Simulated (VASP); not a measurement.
YAl3N4: single point with PBEsol

The system is YAl3N4.

```
Y Al N
1.0
     0.00000    0.00000   -5.11704
     3.34830    5.79943    0.00000
     3.17069   -5.69688    0.00000
Y Al N
2 6 8
Direct
  0.00393 0.14848 0.29697
  0.50393 0.35152 0.70303
  0.00077 0.16211 0.82957
  0.01311 0.66190 0.32380
  0.00077 0.66746 0.82957
  0.50077 0.33789 0.17043
  0.51311 0.83810 0.67620
  0.50077 0.83254 0.17043
  0.55166 0.15900 0.31800
  0.63915 0.14629 0.85882
  0.63146 0.66800 0.33600
  0.63915 0.71254 0.85882
  0.05166 0.34100 0.68200
  0.13915 0.35371 0.14118
  0.13146 0.83200 0.66400
  0.13915 0.78746 0.14118
```

| Item | Value |
| --- | --- |
| Program | VASP 6.6.1 |
| Task | single point |
| Functional | PBEsol |
| Potentials or basis | VASP PAW PBE potentials, release 64 (Y_sv, Al, N) |
| Cutoff | 520 eV |
| k mesh | 6 × 4 × 4 |
| Occupations | gaussian, width 0.02 eV |
| Spin | no spin polarisation |
| Dipole correction | no |
| Further INCAR settings | LREAL = Auto; ALGO = Normal; EDIFF = 1e-07; NBANDS = 54 |

```json
{
 "Pressure": "-0.1 GPa",
 "Largest force": "0.014 eV/Å",
 "Band gap on the k mesh": "2.71 eV (least direct gap 2.90 eV)"
}
```

Forces on the atoms (eV/Å):
```
Y    0.006 -0.003  0.004
Y   -0.006  0.003  0.004
Al  -0.007 -0.002 -0.012
Al   0.007 -0.004  0.001
Al  -0.002  0.007 -0.012
Al   0.007  0.002 -0.012
Al  -0.007  0.004  0.001
Al   0.002 -0.007 -0.012
N    0.008 -0.004 -0.009
N   -0.002  0.009  0.011
N   -0.001  0.001  0.006
N   -0.009 -0.003  0.011
N   -0.008  0.004 -0.009
N    0.002 -0.009  0.011
N    0.001 -0.001  0.006
N    0.009  0.003  0.011
```

Stress tensor (GPa, compression positive):
```
-0.13 -0.01  0.00
-0.01 -0.15  0.00
 0.00  0.00 -0.05
```

Levels at points of the mesh, in eV from the valence-band top:
```csv
k point,band 38,band 39,band 40,band 41,band 42,band 43
"(0.00, 0.00, 0.00)",-0.55,-0.32,-0.19,2.71,3.62,3.87
"(0.50, 0.00, 0.00)",-0.71,-0.35,-0.35,3.87,3.87,4.23
"(0.00, 0.50, 0.00)",-0.48,-0.17,-0.10,3.85,3.88,4.41
"(0.50, 0.50, 0.00)",-0.44,-0.23,-0.23,4.41,4.41,4.59
"(0.00, 0.00, 0.50)",-0.33,-0.31,-0.02,3.41,3.91,3.96
"(0.50, 0.00, 0.50)",-0.47,-0.10,-0.10,4.20,4.20,4.79
```

Run time: 6.8 min on 1 thread of Intel(R) Xeon(R) 6975P-C (Granite Rapids), on a shared host, peak memory 0.41 GiB.

Caveat: the PAW data sets were made with another functional, which shifts forces and pressure a little. A k mesh can miss the band edges.
